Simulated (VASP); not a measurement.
# Nb (Im-3m) in VASP: single point with PBE

Aim: the single point of Nb with PBE.

Program: VASP 6.6.1. These are calculated values, not measurements. Logs are shortened: lines on timing, memory, paths and dates and some standing lists are left out, and cuts for length are marked.

**1. The cell of the first run**

The structure is cubic, space group Im-3m (No. 229). The conventional cell has a = 3.311 Å, b = 3.311 Å, c = 3.311 Å, α = 90.00°, β = 90.00°, γ = 90.00°. Nb (site symmetry m-3m) has 14 Nb at 2.87 to 3.31 Å within 3.8 Å.

**2. Single point, PBE**

INCAR

```
SYSTEM = Nb
PREC = Accurate
ENCUT = 500
EDIFF = 1E-6
ISMEAR = 0
SIGMA = 0.1
LREAL = .False.
LASPH = .True.
NELM = 120
ALGO = Normal
ISIF = 2
LWAVE = .False.
LCHARG = .False.
GGA = PE
ISYM = 0
NBANDS = 12
GGA_COMPAT = .False.
```

KPOINTS

```
regular mesh
0
Gamma
  13 13 15
  0 0 0
```

POSCAR

```
Nb
1.0
    2.8675105720      0.0000000000      0.0000000000
   -0.9558368573      2.7035148941      0.0000000000
    0.9558368573      1.3517574470      2.3413125778
Nb
1
Direct
    0.0000000000      0.0000000000      0.0000000000
```

Potentials or basis: VASP PAW PBE potentials, release 64 (Nb_sv).

The run is started by

```bash
$ cat potpaw_PBE.64/Nb_sv/POTCAR > POTCAR
$ mpirun -np 1 vasp_std > vasp.out
```

OUTCAR:

```text
SYSTEM = Nb
   PREC = Accurate
   ENCUT = 500
   EDIFF = 1E-6
   ISMEAR = 0
   LREAL = .False.
   LASPH = .True.
   NELM = 120
   ISIF = 2
   GGA = PE
   ISYM = 0

 ion  position               nearest neighbor table
   1  0.000  0.000  0.000-

IMPORTANT INFORMATION: All symmetrisations will be switched off!
NOSYMM: (Re-)initialisation of all symmetry stuff for point group C_1.

----------------------------------------------------------------------------------------

                                     Primitive cell

  volume of cell :      18.1507

  direct lattice vectors                    reciprocal lattice vectors
     2.867510572  0.000000000  0.000000000     0.348734547  0.123296281 -0.213555424
    -0.955836857  2.703514894  0.000000000     0.000000000  0.369888844 -0.213555424
     0.955836857  1.351757447  2.341312578     0.000000000  0.000000000  0.427110848

  length of vectors
     2.867510572  2.867510572  2.867510572     0.427110848  0.427110848  0.427110848

  position of ions in fractional coordinates (direct lattice)
     0.000000000  0.000000000  0.000000000

  ion indices of the primitive-cell ions
   primitive index   ion index
                 1           1

----------------------------------------------------------------------------------------

 KPOINTS: regular mesh

Automatic generation of k-mesh.
 Grid dimensions read from file:
 generate k-points for:   13   13   15

 Generating k-lattice:

  Cartesian coordinates                     Fractional coordinates (reciprocal lattice)
     0.026825734  0.009484329 -0.016427340     0.076923077  0.000000000 -0.000000000
     0.000000000  0.028452988 -0.016427340     0.000000000  0.076923077  0.000000000
     0.000000000  0.000000000  0.028474057     0.000000000  0.000000000  0.066666667

  Length of vectors
     0.032854681  0.032854681  0.028474057

  Shift w.r.t. Gamma in fractional coordinates (k-lattice)
     0.000000000  0.000000000  0.000000000

 -----------------------------------------------------------------------------
|                                                                             |
|           W    W    AA    RRRRR   N    N  II  N    N   GGGG   !!!           |
|           W    W   A  A   R    R  NN   N  II  NN   N  G    G  !!!           |
|           W    W  A    A  R    R  N N  N  II  N N  N  G       !!!           |
|           W WW W  AAAAAA  RRRRR   N  N N  II  N  N N  G  GGG   !            |
|           WW  WW  A    A  R   R   N   NN  II  N   NN  G    G                |
|           W    W  A    A  R    R  N    N  II  N    N   GGGG   !!!           |
|                                                                             |
|     Your reciprocal lattice and k-lattice belong to different lattice       |
|     classes:                                                                |
|                                                                             |
|        The reciprocal lattice is face-centered cubic,                       |
|        whereas your k-lattice is base-centered monoclinic.                  |
|                                                                             |
|     Results are often still useful ...                                      |
|                                                                             |
 -----------------------------------------------------------------------------

 WARNING: IBZKPT: internal override: KBLOWUP is changed to .FALSE.
      ... skipping the blow-up phase ...

 Subroutine IBZKPT returns following result:
 ===========================================

 Found   1268 irreducible k-points:

 Following reciprocal coordinates:
            Coordinates               Weight
  0.000000  0.000000  0.000000      1.000000
  0.076923  0.000000  0.000000      2.000000
  0.153846  0.000000  0.000000      2.000000
  0.230769  0.000000  0.000000      2.000000
  0.307692  0.000000  0.000000      2.000000
  0.384615  0.000000  0.000000      2.000000
[... 16 lines left out ...]
  0.153846  0.153846  0.000000      2.000000
  0.230769  0.153846  0.000000      2.000000
 [... further k-points ...]
   k-points           NKPTS =   1268   k-points in BZ     NKDIM =   1268   number of bands    NBANDS=     12
   number of dos      NEDOS =    301   number of ions     NIONS =      1
   total plane-waves  NPLWV =  13824
   dimension x,y,z NGX =    24 NGY =   24 NGZ =   24
   dimension x,y,z NGXF=    48 NGYF=   48 NGZF=   48
   ions per type =               1
   NGX,Y,Z   is equivalent  to a cutoff of  13.91, 13.91, 13.91 a.u.
   NGXF,Y,Z  is equivalent  to a cutoff of  27.83, 27.83, 27.83 a.u.
 SYSTEM =  Nb
   PREC   = accura    normal or accurate (medium, high low for compatibility)
   ISTART =      0    job   : 0-new  1-cont  2-samecut
   ICHARG =      2    charge: 1-file 2-atom 10-const
   ISPIN  =      1    spin polarized calculation?
   LNONCOLLINEAR =      F non collinear calculations
   LSORBIT =      F    spin-orbit coupling
   LASPH  =      T    aspherical Exc in radial PAW
   ENCUT  =  500.0 eV  36.75 Ry    6.06 a.u.   5.23  5.23  5.23*2*pi/ulx,y,z
   NELM   =    120;   NELMIN=  2; NELMDL= -5     # of ELM steps
   EDIFF  = 0.1E-05   stopping-criterion for ELM
   LREAL  =      F    real-space projection
   EDIFFG = 0.1E-04   stopping-criterion for IOM
   NSW    =      0    number of steps for IOM
   IBRION =     -1    ionic relax: 0-MD 1-quasi-New 2-CG
   NFREE  =      0    steps in history (QN), initial steepest desc. (CG)
   ISIF   =      2    stress and relaxation
   ISYM   =      0    0-nonsym 1-usesym 2-fastsym
   POTIM  = 0.5000    time-step for ionic-motion
   TEBEG  =    0.0;   TEEND  =   0.0 temperature during run
   PSTRESS=    0.0 pullay stress
   NELECT =      13.0000    total number of electrons
   NUPDOWN=      -1.0000    fix difference up-down
   EMIN   =  10.00;   EMAX   =-10.00  energy-range for DOS
   EFERMI =   0.00;   METHOD = LEGACY
   ISMEAR =     0;   SIGMA  =   0.10  broadening in eV -4-tet -1-fermi 0-gaus
   EFERMI_NEDOS =   21; number of points for ismear=-14 and -15
   IALGO  =     38    algorithm
   IMIX   =      4    mixing-type and parameters
     AMIX     =   0.40;   BMIX     =  1.00
     AMIX_MAG =   1.60;   BMIX_MAG =  1.00
  volume/ion in A,a.u.               =      18.15       122.49
  Fermi-wavevector in a.u.,A,eV,Ry     =   1.464732  2.767942 29.190487  2.145440
  Thomas-Fermi vector in A             =   2.580673
   LORBIT       =      0    0 simple, 1 ext, 2 COOP (PROOUT), +10 PAW based schemes
   GGA     = PE    functional components
   LHFCALC =     F    Hartree Fock is set to
   AEXX    =    0.0000 exact exchange contribution
   IVDW    =     0    specifies the selected vdW correction
   LEPSILON=     F    determine dielectric tensor
   LRPA    =     F    only Hartree local field effects (RPA)
 non-spin polarized calculation
 Gauss-broadening in eV      SIGMA  =   0.10
  energy-cutoff  :      500.00
  volume of cell :       18.15
 maximum number of plane-waves:       478
 NGX is ok and might be reduce to    24

 number of electron      13.0000000 magnetization

 Free energy of the ion-electron system (eV)
  ---------------------------------------------------
  ext. energy  EPLUGINS =         0.00000000
  ---------------------------------------------------
  free energy    TOTEN  =       -10.22290454 eV

  energy without entropy =      -10.21617729  energy(sigma->0) =      -10.21954091

 E-fermi :  11.0713     XC(G=0): -12.4601

 val. band max:       11.0685850778   @ k =  -0.1538   0.1538   0.2667
 cond. band min:      11.0720361482   @ k =  -0.3846  -0.3077   0.1333
 fundamental gap:      0.0034510704
 Fermi energy:        11.0713233085

 k-point     1 :       0.0000    0.0000    0.0000
  band No.  band energies     occupation
      1     -43.3036      2.00000
      2     -18.6179      2.00000
      3     -18.6174      2.00000
      4     -18.6167      2.00000
      5       5.1416      2.00000
      6      11.4413      0.00000
      7      11.4422      0.00000
      8      11.4428      0.00000
      9      14.3258      0.00000
     10      14.3265      0.00000
     11      25.2706      0.00000
     12      25.2713      0.00000

 k-point     2 :       0.0769    0.0000    0.0000
  band No.  band energies     occupation
      1     -43.2902      2.00000
      2     -18.6988      2.00000
      3     -18.6419      2.00000
      4     -18.6184      2.00000
      5       5.3829      2.00000
      6      11.2947      0.00158
      7      11.4043      0.00000
      8      11.6734      0.00000
      9      14.1083      0.00000
     10      14.3273      0.00000
     11      25.4641      0.00000
     12      25.6882      0.00000

 k-point     3 :       0.1538    0.0000    0.0000
  band No.  band energies     occupation
      1     -43.2531      2.00000
      2     -18.9209      2.00000
      3     -18.7102      2.00000
      4     -18.6202      2.00000
      5       6.0423      2.00000
      6      10.9149      1.97308
      7      11.2275      0.02719
      8      12.3495      0.00000
      9      13.7784      0.00000
     10      14.3518      0.00000
     11      25.8155      0.00000
     12      26.8742      0.00000

 k-point     4 :       0.2308    0.0000    0.0000
  band No.  band energies     occupation
      1     -43.2002      2.00000
      2     -19.2243      2.00000
      3     -18.8049      2.00000
      4     -18.6229      2.00000
      5       6.8882      2.00000
      6      10.4363      2.00000
      7      10.9846      1.77998
      8      13.4178      0.00000
      9      13.7656      0.00000
     10      14.4410      0.00000
     11      25.5977      0.00000
     12      27.1326      0.00000

 k-point     5 :       0.3077    0.0000    0.0000
  band No.  band energies     occupation
      1     -43.1435      2.00000
      2     -19.5352      2.00000
      3     -18.9038      2.00000
      4     -18.6258      2.00000
      5       7.4526      2.00000
      6       9.9839      2.00000
      7      11.2146      0.04271
      8      14.0282      0.00000
      9      14.6149      0.00000
     10      14.7715      0.00000
     11      24.5629      0.00000
     12      25.8833      0.00000
[... 228 lines left out ...]
      1     -43.2531      2.00000
      2     -18.9209      2.00000
      3     -18.7102      2.00000
      4     -18.6202      2.00000
      5       6.0423      2.00000
      6      10.9149      1.97308
      7      11.2275      0.02719
      8      12.3495      0.00000
      9      13.7784      0.00000
     10      14.3518      0.00000
     11      25.8155      0.00000
     12      26.8704      0.00000

 k-point    22 :       0.0769    0.1538    0.0000
  band No.  band energies     occupation
      1     -43.2200      2.00000
      2     -19.1055      2.00000
      3     -18.7516      2.00000
      4     -18.6481      2.00000
      5       6.6209      2.00000
      6      10.6781      2.00000
      7      10.9094      1.97795
      8      13.0844      0.00000
      9      13.5584      0.00000
     10      14.5299      0.00000
     11      26.1201      0.00000
     12      27.1234      0.00000

 k-point    23 :       0.1538    0.1538    0.0000
  band No.  band energies     occupation
      1     -43.1729      2.00000
      2     -19.3380      2.00000
      3     -18.8305      2.00000
      4     -18.6890      2.00000
      5       7.4233      2.00000
      6      10.3856      2.00000
      7      10.4884      2.00000
      8      13.4387      0.00000
      9      14.2799      0.00000
     10      14.8108      0.00000
     11      26.1222      0.00000
     12      26.6654      0.00000

 k-point    24 :       0.2308    0.1538    0.0000
  band No.  band energies     occupation
      1     -43.1225      2.00000
      2     -19.5627      2.00000
      3     -18.9532      2.00000
      4     -18.7087      2.00000
      5       8.0542      2.00000
      6       9.9731      2.00000
      7      10.5496      2.00000
      8      13.6250      0.00000
      9      14.9813      0.00000
     10      15.8029      0.00000
     11      24.7955      0.00000
     12      26.1242      0.00000

 [... further k-points ...]

------------------------ aborting loop because EDIFF is reached ----------------------------------------

  FORCE on cell =-STRESS in cart. coord.  units (eV):
  Direction    XX          YY          ZZ          XY          YZ          ZX
  --------------------------------------------------------------------------------------
  -------------------------------------------------------------------------------------
  Total       -0.1067250     -0.0995398     -0.0404684      0.0101634      0.0162309      0.0114755
  in kB       -9.4207067     -8.7864677     -3.5721830      0.8971317      1.4327117      1.0129545
  external PRESSURE =      -7.2597858 kB  Pullay stress =       0.0000000 kB

 VOLUME and BASIS-vectors are now :
 -----------------------------------------------------------------------------
  energy-cutoff  :      500.00
  volume of cell :       18.15
      direct lattice vectors                 reciprocal lattice vectors
     2.867510572  0.000000000  0.000000000     0.348734547  0.123296281 -0.213555424
    -0.955836857  2.703514894  0.000000000     0.000000000  0.369888844 -0.213555424
     0.955836857  1.351757447  2.341312578     0.000000000  0.000000000  0.427110848

 POSITION                                       TOTAL-FORCE (eV/Angst)
 -----------------------------------------------------------------------------------
      0.00000      0.00000      0.00000         0.000000     -0.000000      0.000002
 -----------------------------------------------------------------------------------
    total drift:                                0.000000     -0.000000      0.000002

  FREE ENERGIE OF THE ION-ELECTRON SYSTEM (eV)
  ---------------------------------------------------
  free  energy   TOTEN  =       -10.2229045353 eV

  energy  without entropy=      -10.2161772861  energy(sigma->0) =      -10.21954091
```

It took 4.6 min on 1 thread of Intel Xeon 8259CL, shared host; peak memory 0.36 GiB.

What came out:

| Item | Value |
| --- | --- |
| Free energy | -10.2229 eV |
| Pressure | -0.7 GPa |
| Band gap on the k mesh | zero (an odd number of electrons rules out a gap without spin polarisation) |
